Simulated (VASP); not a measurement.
A run of VASP 6.6.1:

File POSCAR:

```
WS2
1.0
    3.3075234714      0.0000000000      0.0000000000
   -1.6537617357      2.8643993499      0.0000000000
    0.0000000000      0.0000000000     30.8325707176
W S
1 2
Direct
    0.3333333333      0.6666666667      0.2918991116
    0.6666666667      0.3333333333      0.3411686735
    0.6666666667      0.3333333333      0.2426295497
```

Contents of INCAR.step1:

```
ALGO     = Normal         # electronic algorithm
DIPOL    = 0.5 0.5 0.292
EDIFF    = 1E-5           # SCF threshold, eV
ENCUT    = 520            # plane-wave cutoff, eV
GGA      = PE             # functional
IDIPOL   = 3            
ISIF     = 2              # what is computed and relaxed
ISMEAR   = 0              # smearing method
LASPH    = True           # aspherical terms in the spheres
LDIPOL   = True         
LREAL    = False          # projectors in reciprocal space
LWAVE    = True           # write WAVECAR
NBANDS   = 20             # bands
NELM     = 80             # most SCF steps
PREC     = Accurate       # precision mode
SIGMA    = 0.01           # smearing width, eV
```

INCAR.step2

```
ALGO     = Normal         # electronic algorithm
DIPOL    = 0.5 0.5 0.292
EDIFF    = 1E-7           # SCF threshold, eV
ENCUT    = 520            # plane-wave cutoff, eV
GGA      = PE             # functional
HFSCREEN = 0.2079         # screening, 1/A
IDIPOL   = 3            
ISIF     = 2              # what is computed and relaxed
ISMEAR   = 0              # smearing method
ISTART   = 1            
LASPH    = True           # aspherical terms in the spheres
LCHARG   = True           # write CHGCAR
LDIPOL   = True         
LELF     = True           # ELF
LHFCALC  = True           # exact exchange
LREAL    = False          # projectors in reciprocal space
LVACPOTAV= True         
LVHAR    = True         
LWAVE    = False          # write WAVECAR
NBANDS   = 20             # bands
NELM     = 80             # most SCF steps
PREC     = Accurate       # precision mode
PRECFOCK = Normal       
SIGMA    = 0.01           # smearing width, eV
```

The input KPOINTS:

```
k-points
0
Gamma
  6 6 1
```

Potentials or basis: VASP PAW PBE potentials, release 64 (W_sv, S).

Run with:

```bash
$ cat potpaw_PBE.64/W_sv/POTCAR potpaw_PBE.64/S/POTCAR > POTCAR
$ cp INCAR.step1 INCAR
$ mpirun -np 1 vasp_std > vasp.out
$ cp INCAR.step2 INCAR
$ mpirun -np 1 vasp_std > vasp.out
```

Hardware: 1 thread of Intel(R) Xeon(R) Platinum 8259CL CPU @ 2.50GHz (Skylake/Cascade Lake) (shared host).

Task: How long does it take, and how much memory?

Result: Run time: 76 min on 1 thread of Intel(R) Xeon(R) Platinum 8259CL CPU @ 2.50GHz (Skylake/Cascade Lake), on a shared host, peak memory 0.63 GiB. Counts: k points 7.
